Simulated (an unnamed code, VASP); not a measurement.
# Two plane-wave programs on BaTiO3

```
CELL_PARAMETERS angstrom
3.89527 0.00000 0.00000
0.00000 2.77141 2.91921
0.00000 -2.77141 2.91921
ATOMIC_POSITIONS crystal
Ba 0.00000 0.00441 0.00441
Ti 0.50000 0.51358 0.51358
O 0.00000 0.49471 0.49471
O 0.50000 0.49543 0.98809
O 0.50000 0.98809 0.49543
```

Change from the starting cell: strain -0.025 along x and y, +0.025 along z, atoms carried along.

Alike in both runs: task single point; functional r2SCAN; k mesh 6 × 6 × 6; occupations gaussian, width 0.05 eV; no spin polarisation; Hubbard terms Ti d U = 4.0 eV.

|  | VASP | unnamed code |
| --- | --- | --- |
| version | VASP 6.6.1 | unnamed code |
| potentials or method | VASP PAW PBE potentials, release 64 (Ba_sv, Ti_sv, O) | scalar-relativistic, plane waves, PAW |
| plane-wave cutoff (eV) | 520 | 500 |
| valence electrons in the cell | 40 | 40 |

```tsv
	VASP	unnamed code	unnamed code less VASP
gap on the k mesh at the Fermi level (eV)	2.75	2.75	+0.002
least direct gap on the mesh (eV)	2.96	2.95	-0.016
pressure (GPa)	9.5	5.2	-4.25
traceless stress, the component that is largest in VASP (GPa)	-8.83	-8.42	+0.406
rms of the force components (eV/Å)	0.204	0.045	-0.1590
```

VASP's potentials were made for PBE, not for r2SCAN. The programs project onto different local orbitals, so the same U acts differently, and such runs can settle in different states. Atom by atom the forces differ by 0.195 eV/Å (rms over components).

Spin-orbit coupling is off throughout.

How long it took:

- unnamed code: 6.5 s of wall time on 2 threads of an AMD EPYC 9R45 (Zen 5), started by `dft run input.yaml --threads 2 --pin off --max-ram 5120MiB --backend cpu --events-out ev --progress --plain --runs-dir out`.

Each time is that of a single run on a shared host, so it is rough. A time includes anything else that the run computed. The unnamed code was a development build. These times show the scale of the cost.
